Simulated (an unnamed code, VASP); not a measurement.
One calculation of ZrS2, two programs

The input POSCAR:

```
ZrS2
1.0
    3.6743990828      0.0000000000      0.0000000000
   -1.8371995414      3.1821229494      0.0000000000
    0.0000000000      0.0000000000      5.8568562426
Zr S
1 2
Direct
    0.0000000000      0.0000000000      0.0000000000
    0.3333333333      0.6666666667      0.2462324613
    0.6666666667      0.3333333333      0.7537675387
```

INCAR.step1

```
ALGO = Normal ; EDIFF = 1E-5
ENCUT = 400 ; GGA = PE
GGA_COMPAT = False ; ISIF = 2
ISMEAR = 0 ; LASPH = True
LREAL = False ; LWAVE = True
NBANDS = 19 ; NELM = 120
PREC = Accurate ; SIGMA = 0.01
```

Contents of INCAR.step2:

```
AEXX = 0.1 ; ALGO = Normal
EDIFF = 1E-6 ; ENCUT = 400
GGA = PE ; GGA_COMPAT = False
HFSCREEN = 0.2078 ; ISIF = 2
ISMEAR = 0 ; ISTART = 1
LASPH = True ; LCHARG = True
LELF = True ; LHFCALC = True
LREAL = False ; LVHAR = True
LWAVE = False ; NBANDS = 19
NELM = 120 ; PREC = Accurate
PRECFOCK = Normal ; SIGMA = 0.01
```

KPOINTS

```
k-points
0
Gamma
  6 6 2
```

Input for the unnamed code:

```yaml
crystal:
  lattice:
    - [3.6743990828, 0.0, 0.0]
    - [-1.8371995414, 3.1821229494, 0.0]
    - [0.0, 0.0, 5.8568562426]
  atoms:
    - { symbol: Zr, position: [0.0, 0.0, 0.0] }
    - { symbol: S, position: [0.3333333333, 0.6666666667, 0.2462324613] }
    - { symbol: S, position: [0.6666666667, 0.3333333333, 0.7537675387] }
kpoints:
  mp_grid: { grid: [6, 6, 2] }
hamiltonian:
  xc:
    exchange: pbe
    correlation: pbe
    exx: { coeff: 0.1, omega: 0.2078 }
scf:
  occupations: { method: fixed }
  n_extra_bands: 4
output:
  forces: true
  stress: true
  eigenvalues: true
```

Alike in both runs: task single point; functional PBE-based screened hybrid with a share of 0.1 of exact exchange and HFSCREEN = 0.2078; k mesh 6 × 6 × 2; no spin polarisation.

```csv
,VASP,unnamed code
version,VASP 6.6.1,unnamed code
potentials or method,"VASP PAW PBE potentials, release 64 (Zr_sv, S)",plane waves
plane-wave cutoff (eV),400,420
occupations,"gaussian, width 0.01 eV",fixed
valence electrons in the cell,24,24
```

The unnamed code gave:

```
gap on the k mesh at the Fermi level (eV)                     : 1.18
pressure (GPa)                                                : 0.9
traceless stress, the component that is largest in VASP (GPa) : 0.53
rms of the force components (eV/Å)                            : 0.032
```

Question: What did VASP give for the same quantities?

Answer: gap on the k mesh at the Fermi level (eV): 1.18; pressure (GPa): 0.8; traceless stress, the component that is largest in VASP (GPa): 0.55; rms of the force components (eV/Å): 0.028.

VASP's potentials were made for PBE, not for PBE-based screened hybrid. Atom by atom the forces differ by 0.004 eV/Å (rms over components). The unnamed code's warnings: stress exchange threshold loose, stress scf threshold loose.

The k mesh is coarse, so the values compare programs but aren't converged.

Cost of the runs:

|  | unnamed code | VASP |
| --- | --- | --- |
| wall time | 17 s | not given |
| run on | 4 threads | 1 core |
| processor | Arm Neoverse N1 | AMD EPYC 7R43 (Zen 3) |
| launch command | `dft run input.yaml --threads 4 --pin off --max-ram 3686MiB --backend cpu --events-out ev --progress --plain --runs-dir out` | `mpirun -np 1 vasp_std > vasp.out` |

Each run was timed once on a host shared with other jobs, which can slow it. A time includes anything else that the run computed. The unnamed code was a development build.
